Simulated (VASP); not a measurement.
Input of a VASP 6.6.1 run:

File INCAR:

```
SYSTEM = Ru
PREC = Accurate
ENCUT = 400
EDIFF = 1E-6
ISMEAR = 0
SIGMA = 0.1
LREAL = .FALSE.
LASPH = .TRUE.
NELM = 120
ALGO = Normal
ISIF = 2
LWAVE = .FALSE.
LCHARG = .FALSE.
LDIPOL = .TRUE.
IDIPOL = 3
DIPOL = 0.5 0.5 0.344
NBANDS = 43
GGA_COMPAT = .FALSE.
NELMDL = -8
```

File KPOINTS:

```
regular mesh
0
G
  12 12 1
  0 0 0
```

The input POSCAR:

```
Ru
1.0
    2.6740588489      0.0000000000      0.0000000000
   -1.3370294244      2.3158028943      0.0000000000
    0.0000000000      0.0000000000     23.8999248192
Ru
5
Direct
    0.6666666667      0.3333333333      0.1673645432
    0.3333333333      0.6666666667      0.2557907834
    0.6666666667      0.3333333333      0.3443582823
    0.3333333333      0.6666666667      0.4334512803
    0.6666666667      0.3333333333      0.5188269383
```

Potentials or basis: VASP PAW LDA potentials, release 64 (Ru_pv).

Run with:

```bash
$ cat potpaw_LDA.64/Ru_pv/POTCAR > POTCAR
$ mpirun -np 1 vasp_std > vasp.out
```

Estimate the band gap on the k mesh.

zero (bands 35 and 36 overlap by 2.63 eV).

What does it give for the largest force?

0.738 eV/Å.

Forces on the atoms (eV/Å):
```
Ru   0.000  0.000  0.709
Ru   0.000  0.000 -0.738
Ru   0.000  0.000 -0.008
Ru   0.000  0.000 -0.043
Ru   0.000  0.000  0.080
```

Time and hardware: the LDA single point behind this (5 atoms in its input) took 3.8 min of wall time on one MPI rank of Intel Xeon 8481C. The host was shared with other jobs, which can slow a run.
